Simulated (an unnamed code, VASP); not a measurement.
**One calculation of ReS, two programs**

```
Re S
1.0
     0.00000    2.48420    2.48420
     2.48420    0.00000    2.48420
     2.48420    2.48420    0.00000
Re S
1 1
Direct
  0.00000 0.00000 0.00000
  0.50000 0.50000 0.50000
```

Alike in both runs: task single point; functional r2SCAN; k mesh 14 × 14 × 14; occupations gaussian, width 0.1 eV; collinear spin.

|  | VASP | unnamed code |
| --- | --- | --- |
| version | VASP 6.6.1 | unnamed code |
| potentials or method | VASP PAW PBE potentials, release 64 (Re, S) | scalar-relativistic, plane waves, PAW |
| plane-wave cutoff (eV) | 520 | 500 |
| valence electrons in the cell | 13 | 21 |

The unnamed code gave:

| Item | Value |
| --- | --- |
| gap on the k mesh at the Fermi level (eV) | none |
| pressure (GPa) | 0.0 |
| net moment per atom (μB) | 0.99 |
| size of the moment on the site where the two differ most (μB) | 1.47 |

Question: Which values does VASP return?

Answer: gap on the k mesh at the Fermi level (eV): none; pressure (GPa): 1.1; net moment per atom (μB): 0.99; size of the moment on the site where the two differ most (μB): 1.95.

VASP's potentials were made for PBE, not for r2SCAN. Site moments also hang on the region over which each program counts them. A gap of «none» marks a metal or a gap that the smearing closes. VASP's potentials hold 13 valence electrons a cell and the unnamed code's 21, so a difference there can come from the potentials and not from the codes. The unnamed code's warnings: stability check not made.

Spin-orbit coupling is off throughout.

How long it took:

|  | VASP | unnamed code |
| --- | --- | --- |
| wall time | not given | 13 s |
| run on | 1 core | 1 thread |
| processor | Intel Xeon 8259CL | virtual AMD Turin (Zen 5) |
| launch command | `mpirun -np 1 vasp_std > vasp.out` | `dft run input.yaml --threads 1 --pin off --max-ram 2560MiB --backend cpu --events-out ev --progress --plain --runs-dir out` |

Each run was timed once on a shared host, so it is rough. A run may also have computed things that aren't shown. The unnamed code was a development build.
